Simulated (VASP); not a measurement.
Wanted: the native input for a VASP 6.6.1 run.

* Task: single point
* Functional: LDA
* Potentials or basis: VASP PAW LDA potentials, release 64 (Fe, O)
* Cutoff: 600 eV
* k mesh: 8 × 8 × 8
* Occupations: fermi-dirac, width 0.1 eV
* Spin: no spin polarisation
* Dipole correction: no
* Further INCAR settings: ALGO = Normal; EDIFF = 1e-06; NBANDS = 14

The structure of FeO lies in POSCAR:

```
FeO
1.0
    0.0000000000      1.9822290000      1.9822290000
    1.9822290000      0.0000000000      1.9822290000
    1.9822290000      1.9822290000      0.0000000000
Fe O
1 1
Direct
    0.0000000000      0.0000000000      0.0000000000
    0.5000000000      0.5000000000      0.5000000000
```

The input as run:

INCAR

```
SYSTEM = FeO
PREC = Accurate
ENCUT = 600
EDIFF = 1E-6
ISMEAR = -1
SIGMA = 0.1
LREAL = .FALSE.
LASPH = .TRUE.
NELM = 120
ALGO = Normal
ISIF = 2
LWAVE = .FALSE.
LCHARG = .TRUE.
GGA = CA
LELF = .TRUE.
LVHAR = .TRUE.
NBANDS = 14
GGA_COMPAT = .FALSE.
```

KPOINTS

```
Automatic mesh
0
G
  8 8 8
  0 0 0
```

Potentials or basis: VASP PAW LDA potentials, release 64 (Fe, O).

Run with:

```sh
$ cat potpaw_LDA.64/Fe/POTCAR potpaw_LDA.64/O/POTCAR > POTCAR
$ mpirun -np 1 vasp_std > vasp.out
```

Results of the run:

* Pressure: 7.7 GPa
* Band gap on the k mesh: zero (band 7 reaches 8.58 eV, above the bottom of band 8 at 7.03 eV)

Caveat: the run has no spin polarisation; semilocal functionals often make such compounds metallic where correlation or magnetic order opens a gap, which also shifts bond lengths.

Run time: 13 s on 1 thread of Intel Xeon 8259CL, on a shared host, peak memory 0.13 GiB.
